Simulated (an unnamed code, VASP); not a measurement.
**CsBr: VASP beside the unnamed code**

File INCAR:

```
SYSTEM = CsBr
  PREC = Accurate
  ENCUT = 500
  EDIFF = 1E-6
  ISMEAR = 1
  SIGMA = 0.05
  LREAL = .False.
  LASPH = .True.
  NELM = 120
  ALGO = Normal
  ISIF = 2
  LWAVE = .False.
  LCHARG = .False.
  NBANDS = 15
  GGA_COMPAT = .False.
```

Contents of KPOINTS:

```
Automatic mesh
0
Gamma
  4 4 4
  0 0 0
```

The input POSCAR:

```
CsBr
1.0
    0.0000000000      3.6395080000      3.6395080000
    3.6395080000      0.0000000000      3.6395080000
    3.6395080000      3.6395080000      0.0000000000
Cs Br
1 1
Direct
    0.0000000000      0.0000000000      0.0000000000
    0.5000000000      0.5000000000      0.5000000000
```

Input for the unnamed code:

```yaml
crystal:
  lattice:
    - [0.0, 3.639508, 3.639508]
    - [3.639508, 0.0, 3.639508]
    - [3.639508, 3.639508, 0.0]
  atoms:
    - { symbol: Cs, position: [0.0, 0.0, 0.0] }
    - { symbol: Br, position: [0.5, 0.5, 0.5] }
  symmetry: { tolerance: 0.0003 }
kpoints:
  mp_grid: { grid: [4, 4, 4], shift: [0, 0, 0] }
magnetization:
  spin_polarized: false
scf:
  occupations: { method: methfessel_paxton, width: 0.05 }
hamiltonian:
  pseudopotentials: { kind: paw }
  xc: lda
basis:
  ecutwfc: 420
output:
  forces: true
  stress: true
  eigenvalues: true
```

Alike in both runs: task single point; functional LDA; k mesh 4 × 4 × 4; occupations methfessel-paxton of order 1, width 0.05 eV; no spin polarisation.

|  | VASP | unnamed code |
| --- | --- | --- |
| version | VASP 6.6.1 | unnamed code |
| potentials or method | VASP PAW LDA potentials, release 64 (Cs_sv, Br), cutoff 500 eV | PAW plane waves |
| valence electrons in the cell | 16 | 16 |

```tsv
	VASP	unnamed code	unnamed code less VASP
gap on the k mesh at the Fermi level (eV)	3.98	3.98	-0.004
pressure (GPa)	-1.3	-1.3	-0.04
```

LDA's correlation is that of Perdew and Zunger in VASP and of Perdew and Wang (1992) in the unnamed code.

Neither program's run includes spin-orbit coupling.
